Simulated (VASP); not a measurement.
# GaN (P6_3mc) in VASP: relaxation of cell and atoms with LDA

Aim: the relaxation of cell and atoms of GaN with LDA.

Everything below comes from runs of VASP 6.6.1. Logs are shortened: lines on timing, memory, paths and dates and some standing lists are left out, and cuts for length are marked.

## Step 1: The cell of the first run

The structure is hexagonal, space group P6_3mc (No. 186). Conventional cell: a = 3.180 Å, b = 3.180 Å, c = 5.166 Å, α = 90.00°, β = 90.00°, γ = 120.00°. Within 2.6 Å of Ga (site symmetry 3m) lie 4 N at 1.94 to 1.95 Å. N (site symmetry 3m) has 4 Ga at 1.94 to 1.95 Å within 2.6 Å.

## Step 2: Relaxation of cell and atoms, LDA

Contents of INCAR:

```
SYSTEM = GaN
PREC     = Accurate       ! precision mode
ENCUT    = 600            ! plane-wave cutoff, eV
EDIFF    = 1E-7           ! SCF threshold, eV
ISMEAR   = 0              ! smearing method
SIGMA    = 0.01           ! smearing width, eV
LREAL    = .False.        ! projectors in reciprocal space
LASPH    = .True.         ! aspherical terms in the spheres
NELM     = 120            ! most SCF steps
ALGO     = Normal         ! electronic algorithm
ISIF     = 3              ! what is computed and relaxed
LWAVE    = .False.        ! write WAVECAR
LCHARG   = .False.        ! write CHGCAR
GGA      = CA             ! functional
IBRION   = 2              ! ionic algorithm
NSW      = 100            ! ionic steps
EDIFFG   = -0.002         ! ionic threshold
GGA_COMPAT= .False.      
NELMIN   = 4
```

Contents of KPOINTS:

```
Automatic mesh
0
Gamma
  8 8 4
  0 0 0
```

Contents of POSCAR:

```
GaN
1.0
    3.1800000000      0.0000000000      0.0000000000
   -1.5900000000      2.7539607840      0.0000000000
    0.0000000000      0.0000000000      5.1660000000
Ga N
2 2
Direct
    0.3333333333      0.6666666667      0.0000000000
    0.6666666667      0.3333333333      0.5000000000
    0.3333333333      0.6666666667      0.3750000000
    0.6666666667      0.3333333333      0.8750000000
```

Potentials or basis: VASP PAW LDA potentials, release 64 (Ga_d, N).

On the command line:

```console
$ cat potpaw_LDA.64/Ga_d/POTCAR potpaw_LDA.64/N/POTCAR > POTCAR
$ mpirun -np 1 vasp_std > vasp.out
```

OUTCAR:

```text
SYSTEM = GaN
   PREC = Accurate
   ENCUT = 600
   EDIFF = 1E-7
   ISMEAR = 0
   LREAL = .False.
   LASPH = .True.
   NELM = 120
   ISIF = 3
   GGA = CA
   IBRION = 2
   NSW = 100
   EDIFFG = -0.002
   NELMIN = 4

 ion  position               nearest neighbor table
   1  0.333  0.667  0.000-   3 1.94   4 1.95   4 1.95   4 1.95
   2  0.667  0.333  0.500-   4 1.94   3 1.95   3 1.95   3 1.95
   3  0.333  0.667  0.375-   1 1.94   2 1.95   2 1.95   2 1.95
   4  0.667  0.333  0.875-   2 1.94   1 1.95   1 1.95   1 1.95

  LATTYP: Found a hexagonal cell.
 ALAT       =     3.1800000000
 C/A-ratio  =     1.6245283019

  Lattice vectors:

 A1 = (   3.1800000000,   0.0000000000,   0.0000000000)
 A2 = (  -1.5900000000,   2.7539607840,   0.0000000000)
 A3 = (   0.0000000000,   0.0000000000,   5.1660000000)

Analysis of symmetry for initial positions (statically):
=====================================================================
 Subroutine PRICEL returns:
 Original cell was already a primitive cell.

 Routine SETGRP: Setting up the symmetry group for a
 hexagonal supercell.

 Subroutine GETGRP returns: Found 12 space group operations
 (whereof  6 operations were pure point group operations)
 out of a pool of 24 trial point group operations.

The static configuration has the point symmetry C_3v.
 The point group associated with its full space group is C_6v.

Analysis of symmetry for dynamics (positions and initial velocities):
=====================================================================
 Subroutine PRICEL returns:
 Original cell was already a primitive cell.

 Routine SETGRP: Setting up the symmetry group for a
 hexagonal supercell.

 Subroutine GETGRP returns: Found 12 space group operations
 (whereof  6 operations were pure point group operations)
 out of a pool of 24 trial point group operations.

The dynamic configuration has the point symmetry C_3v.
 The point group associated with its full space group is C_6v.

 Subroutine INISYM returns: Found 12 space group operations
 (whereof  6 operations are pure point group operations),
 and found     1 'primitive' translations

----------------------------------------------------------------------------------------

                                     Primitive cell

  volume of cell :      45.2417

  direct lattice vectors                    reciprocal lattice vectors
     3.180000000  0.000000000  0.000000000     0.314465409  0.181556688  0.000000000
    -1.590000000  2.753960784  0.000000000     0.000000000  0.363113377  0.000000000
     0.000000000  0.000000000  5.166000000     0.000000000  0.000000000  0.193573364

  length of vectors
     3.180000000  3.180000000  5.166000000     0.363113377  0.363113377  0.193573364

  position of ions in fractional coordinates (direct lattice)
     0.333333333  0.666666667  0.000000000
     0.666666667  0.333333333  0.500000000
     0.333333333  0.666666667  0.375000000
     0.666666667  0.333333333  0.875000000

  ion indices of the primitive-cell ions
   primitive index   ion index
                 1           1
                 2           2
                 3           3
                 4           4

----------------------------------------------------------------------------------------

 KPOINTS: Automatic mesh

Automatic generation of k-mesh.
 Grid dimensions read from file:
 generate k-points for:    8    8    4

 Generating k-lattice:

  Cartesian coordinates                     Fractional coordinates (reciprocal lattice)
     0.039308176  0.022694586  0.000000000     0.125000000  0.000000000  0.000000000
     0.000000000  0.045389172  0.000000000     0.000000000  0.125000000  0.000000000
     0.000000000  0.000000000  0.048393341     0.000000000  0.000000000  0.250000000

  Length of vectors
     0.045389172  0.045389172  0.048393341

  Shift w.r.t. Gamma in fractional coordinates (k-lattice)
     0.000000000  0.000000000  0.000000000

 Subroutine IBZKPT returns following result:
 ===========================================

 Found     30 irreducible k-points:

 Following reciprocal coordinates:
            Coordinates               Weight
  0.000000  0.000000  0.000000      1.000000
  0.125000  0.000000  0.000000      6.000000
  0.250000  0.000000  0.000000      6.000000
  0.375000  0.000000  0.000000      6.000000
  0.500000  0.000000  0.000000      3.000000
  0.125000  0.125000  0.000000      6.000000
[... 16 lines left out ...]
  0.250000  0.000000  0.500000      6.000000
  0.375000  0.000000  0.500000      6.000000
 [... further k-points ...]
   k-points           NKPTS =     30   k-points in BZ     NKDIM =     30   number of bands    NBANDS=     22
   number of dos      NEDOS =    301   number of ions     NIONS =      4
   total plane-waves  NPLWV =  32928
   dimension x,y,z NGX =    28 NGY =   28 NGZ =   42
   dimension x,y,z NGXF=    56 NGYF=   56 NGZF=   84
   ions per type =               2   2
   NGX,Y,Z   is equivalent  to a cutoff of  14.64, 14.64, 13.52 a.u.
   NGXF,Y,Z  is equivalent  to a cutoff of  29.28, 29.28, 27.03 a.u.
 SYSTEM =  GaN
   PREC   = accura    normal or accurate (medium, high low for compatibility)
   ISTART =      0    job   : 0-new  1-cont  2-samecut
   ICHARG =      2    charge: 1-file 2-atom 10-const
   ISPIN  =      1    spin polarized calculation?
   LNONCOLLINEAR =      F non collinear calculations
   LSORBIT =      F    spin-orbit coupling
   LASPH  =      T    aspherical Exc in radial PAW
   ENCUT  =  600.0 eV  44.10 Ry    6.64 a.u.   6.35  6.35 10.32*2*pi/ulx,y,z
   NELM   =    120;   NELMIN=  4; NELMDL= -5     # of ELM steps
   EDIFF  = 0.1E-06   stopping-criterion for ELM
   LREAL  =      F    real-space projection
   EDIFFG = -.2E-02   stopping-criterion for IOM
   NSW    =    100    number of steps for IOM
   IBRION =      2    ionic relax: 0-MD 1-quasi-New 2-CG
   NFREE  =      1    steps in history (QN), initial steepest desc. (CG)
   ISIF   =      3    stress and relaxation
   ISYM   =      2    0-nonsym 1-usesym 2-fastsym
   POTIM  = 0.5000    time-step for ionic-motion
   TEBEG  =    0.0;   TEEND  =   0.0 temperature during run
   PSTRESS=    0.0 pullay stress
   NELECT =      36.0000    total number of electrons
   NUPDOWN=      -1.0000    fix difference up-down
   EMIN   =  10.00;   EMAX   =-10.00  energy-range for DOS
   EFERMI =   0.00;   METHOD = LEGACY
   ISMEAR =     0;   SIGMA  =   0.01  broadening in eV -4-tet -1-fermi 0-gaus
   EFERMI_NEDOS =   21; number of points for ismear=-14 and -15
   IALGO  =     38    algorithm
   IMIX   =      4    mixing-type and parameters
     AMIX     =   0.40;   BMIX     =  1.00
     AMIX_MAG =   1.60;   BMIX_MAG =  1.00
  volume/ion in A,a.u.               =      11.31        76.33
  Fermi-wavevector in a.u.,A,eV,Ry     =   1.517036  2.866782 31.312427  2.301398
  Thomas-Fermi vector in A             =   2.626345
   LORBIT       =      0    0 simple, 1 ext, 2 COOP (PROOUT), +10 PAW based schemes
   GGA     = CA    functional components
   LHFCALC =     F    Hartree Fock is set to
   AEXX    =    0.0000 exact exchange contribution
   IVDW    =     0    specifies the selected vdW correction
   LEPSILON=     F    determine dielectric tensor
   LRPA    =     F    only Hartree local field effects (RPA)
 conjugate gradient relaxation of ions
 non-spin polarized calculation
 Gauss-broadening in eV      SIGMA  =   0.01
  energy-cutoff  :      600.00
  volume of cell :       45.24
 maximum number of plane-waves:      1532
 NGX is ok and might be reduce to    28

--------------------------------------- Ionic step        1  -------------------------------------------

 number of electron      35.9999992 magnetization

 Free energy of the ion-electron system (eV)
  ---------------------------------------------------
  ext. energy  EPLUGINS =         0.00000000
  ---------------------------------------------------
  free energy    TOTEN  =       -27.90102745 eV

  energy without entropy =      -27.90102745  energy(sigma->0) =      -27.90102745

------------------------ aborting loop because EDIFF is reached ----------------------------------------

  FORCE on cell =-STRESS in cart. coord.  units (eV):
  Direction    XX          YY          ZZ          XY          YZ          ZX
  --------------------------------------------------------------------------------------
  -------------------------------------------------------------------------------------
  Total       -1.2059640     -1.2059640     -0.5975692      0.0000000      0.0000000      0.0000000
  in kB      -42.7076464    -42.7076464    -21.1621374      0.0000000      0.0000000      0.0000000
  external PRESSURE =     -35.5258101 kB  Pullay stress =       0.0000000 kB
[... 95 lines left out ...]
  FREE ENERGIE OF THE ION-ELECTRON SYSTEM (eV)
  ---------------------------------------------------
  free  energy   TOTEN  =       -27.9119001860 eV

  energy  without entropy=      -27.9119001860  energy(sigma->0) =      -27.91190019

[... ionic steps 4 to 8 ...]

--------------------------------------- Ionic step        9  -------------------------------------------

 number of electron      35.9999987 magnetization

------------------------ aborting loop because EDIFF is reached ----------------------------------------

  FORCE on cell =-STRESS in cart. coord.  units (eV):
  Direction    XX          YY          ZZ          XY          YZ          ZX
  --------------------------------------------------------------------------------------
  -------------------------------------------------------------------------------------
  Total       -0.0024937     -0.0024937     -0.0207037      0.0000000      0.0000000      0.0000000
  in kB       -0.0899341     -0.0899341     -0.7466570      0.0000000      0.0000000      0.0000000
  external PRESSURE =      -0.3088418 kB  Pullay stress =       0.0000000 kB
[... 61 lines left out ...]
  energy  without entropy=      -27.9119121300  energy(sigma->0) =      -27.91191213

--------------------------------------- Ionic step       11  -------------------------------------------

 number of electron      35.9999987 magnetization

 Free energy of the ion-electron system (eV)
  ---------------------------------------------------
  ext. energy  EPLUGINS =         0.00000000
  ---------------------------------------------------
  free energy    TOTEN  =       -27.91191222 eV

  energy without entropy =      -27.91191222  energy(sigma->0) =      -27.91191222

 E-fermi :   5.4390     XC(G=0): -12.2722

 val. band max:        5.3851419982   @ k =   0.0000   0.0000   0.0000
 cond. band min:       7.4972670422   @ k =   0.0000   0.0000   0.0000
 fundamental gap:      2.1121250439
 Fermi energy:         5.4390079817

 k-point     1 :       0.0000    0.0000    0.0000
  band No.  band energies     occupation
      1     -10.7141      2.00000
      2      -9.7501      2.00000
      3      -8.1973      2.00000
      4      -8.1801      2.00000
      5      -8.1801      2.00000
      6      -8.1141      2.00000
[... 574 lines left out ...]
      6      -8.0094      2.00000
[... 14 lines left out ...]
     21      13.2336      0.00000
     22      13.2336      0.00000

 [... further k-points ...]

------------------------ aborting loop because EDIFF is reached ----------------------------------------

  FORCE on cell =-STRESS in cart. coord.  units (eV):
  Direction    XX          YY          ZZ          XY          YZ          ZX
  --------------------------------------------------------------------------------------
  -------------------------------------------------------------------------------------
  Total        0.0017066      0.0017066     -0.0073395      0.0000000      0.0000000      0.0000000
  in kB        0.0615526      0.0615526     -0.2647171      0.0000000      0.0000000      0.0000000
  external PRESSURE =      -0.0472040 kB  Pullay stress =       0.0000000 kB
[... 19 lines left out ...]
  FREE ENERGIE OF THE ION-ELECTRON SYSTEM (eV)
  ---------------------------------------------------
  free  energy   TOTEN  =       -27.9119122169 eV

  energy  without entropy=      -27.9119122169  energy(sigma->0) =      -27.91191222

 reached required accuracy - stopping structural energy minimisation
```

Run time: 3.1 min. Hardware: 1 thread of Intel Xeon (Emerald Rapids), shared host; peak memory 0.18 GiB.

What came out:

```
Free energy                           : -27.9119 eV
Relaxed volume                        : 11.11 Å³/atom
Relaxed cell                          : a = 3.157 Å, b = 3.157 Å, c = 5.147 Å, α = 90.00°, β = 90.00°, γ = 120.00°
Space group after relaxing (to 0.1 Å) : P6_3mc (No. 186)
Energy gained by relaxing             : 2.7 meV/atom
Ionic steps                           : 11
Pressure after relaxing               : 0.0 GPa
Band gap on the k mesh                : 2.11 eV
```

Step by step:
```csv
step,energy change (eV),largest force (eV/Å),pressure (GPa),volume (Å³)
1,0.0000,0.1276,-3.55,45.24
2,0.0000,0.1147,3.82,43.62
3,-0.0109,0.0115,-0.01,44.42
4,-0.0109,0.0089,0.08,44.40
5,-0.0109,0.0002,-0.15,44.44
6,-0.0109,0.0029,0.00,44.43
7,-0.0109,0.0022,-0.03,44.43
8,-0.0109,0.0026,-0.03,44.43
9,-0.0109,0.0028,-0.03,44.43
10,-0.0109,0.0004,0.02,44.42
11,-0.0109,0.0009,0.00,44.42
```

Final structure:
```yaml
crystal:
  lattice:
    - [3.15693, 0.00000, 0.00000]
    - [-1.57846, 2.73398, 0.00000]
    - [0.00000, 0.00000, 5.14681]
  atoms:
    - { symbol: Ga, position: [0.33333, 0.66667, 0.99930] }
    - { symbol: Ga, position: [0.66667, 0.33333, 0.49929] }
    - { symbol: N, position: [0.33333, 0.66667, 0.37571] }
    - { symbol: N, position: [0.66667, 0.33333, 0.87571] }
```
